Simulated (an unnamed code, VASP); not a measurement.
Two plane-wave programs on Sr

The input INCAR:

```
SYSTEM = Sr
PREC = Accurate
ENCUT = 500
EDIFF = 1E-6
ISMEAR = -1
SIGMA = 0.1
LREAL = .False.
LASPH = .True.
NELM = 120
ALGO = Normal
ISIF = 2
LWAVE = .False.
LCHARG = .True.
LELF = .True.
LVHAR = .True.
NBANDS = 11
GGA_COMPAT = .False.
```

The input KPOINTS:

```
regular mesh
0
Gamma
  10 10 10
  0 0 0
```

File POSCAR:

```
Sr
1.0
    3.8098837045      0.0000000000      0.0000000000
    0.0000000000      3.8098837045      0.0000000000
    0.0000000000      0.0000000000      3.8098837045
Sr
1
Direct
    0.0000000000      0.0000000000      0.0000000000
```

Input for the unnamed code:

```yaml
crystal:
  lattice:
    - [3.8098837045, 0.0, 0.0]
    - [0.0, 3.8098837045, 0.0]
    - [0.0, 0.0, 3.8098837045]
  atoms:
    - { symbol: Sr, position: [0.0, 0.0, 0.0] }
hamiltonian:
  xc: lda
  pseudopotentials:
    kind: paw
    paw:
      Sr: "pseudopotentials/Sr.paw"
basis:
  ecutwfc: 420
  fft_grid_basis: typed
kpoints:
  mp_grid: { grid: [10, 10, 10], shift: [0, 0, 0] }
magnetization:
  spin_polarized: false
scf:
  occupations: { method: fermi_dirac, width: 0.1 }
  lower_state_search: "off"
output:
  stress: true
```

Alike in both runs: task single point; functional LDA; k mesh 10 × 10 × 10; occupations fermi-dirac, width 0.1 eV; no spin polarisation.

|  | VASP | unnamed code |
| --- | --- | --- |
| version | VASP 6.6.1 | unnamed code |
| potentials or method | VASP PAW LDA potentials, release 64 (Sr_sv) | plane waves (420 eV) with PAW, scalar-relativistic |
| plane-wave cutoff (eV) | 500 | 420 |
| valence electrons in the cell | 10 | 10 |

VASP gave:

```
pressure (GPa) : -0.9
```

Question: Estimate the unnamed code's values.

Answer: Pressure (GPa): -0.8.

The unnamed code warns that its potentials were made for another functional, while VASP's fit it. LDA's correlation is that of Perdew and Zunger in VASP and of Perdew and Wang (1992) in the unnamed code.

Run times:

|  | unnamed code | VASP |
| --- | --- | --- |
| wall time | 1.1 s | not given |
| run on | 2 threads | 1 core |
| processor | Arm Neoverse V1 | Intel Xeon (Emerald Rapids) |
| launch command | `dft run input.yaml --threads 2 --pin off --max-ram 5120MiB --backend cpu --events-out ev --progress --plain --runs-dir out` | `mpirun -np 1 vasp_std > vasp.out` |

Each time is that of a single run on a shared host, so it is rough. A run may also have computed things that aren't shown. The unnamed code was a development build.
